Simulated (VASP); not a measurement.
CsI: single point with PBE

Crystal: CsI.

```
Cs I
1.0
     0.00000    3.74757    3.74757
     3.74757    0.00000    3.74757
     3.74757    3.74757    0.00000
Cs I
1 1
Direct
  0.00000 0.00000 0.00000
  0.50000 0.50000 0.50000
```

This cell differs from its parent crystal: strain -3.7%.

```yaml
Program: VASP 6.6.1
Task: single point
Functional: PBE
Potentials_or_basis: VASP PAW PBE potentials, release 64 (Cs_sv, I)
Cutoff: 500 eV
k_mesh: 6 × 6 × 6
Occupations: fermi-dirac, width 0.02 eV
Spin: no spin polarisation
```

```
Pressure               : 1.7 GPa
Band gap on the k mesh : 4.17 eV
```

Levels at points of the mesh, in eV from the valence-band top:
```csv
k point,band 6,band 7,band 8,band 9,band 10,band 11
"(0.00, 0.00, 0.00)",0.00,0.00,0.00,4.17,5.64,5.64
"(0.50, 0.00, 0.00)",-0.97,-0.45,-0.45,6.09,6.62,7.61
"(0.50, 0.50, 0.00)",-0.28,-0.08,-0.08,4.31,6.25,7.14
```

Run time: 74 s on 1 thread of Intel Xeon 8259CL (shared host), peak memory 0.24 GiB.

Caveat: the cell differs from its parent crystal (strain -3.7%); spin-orbit coupling is left out, which moves the levels of the heavy elements. A k mesh can miss the band edges.
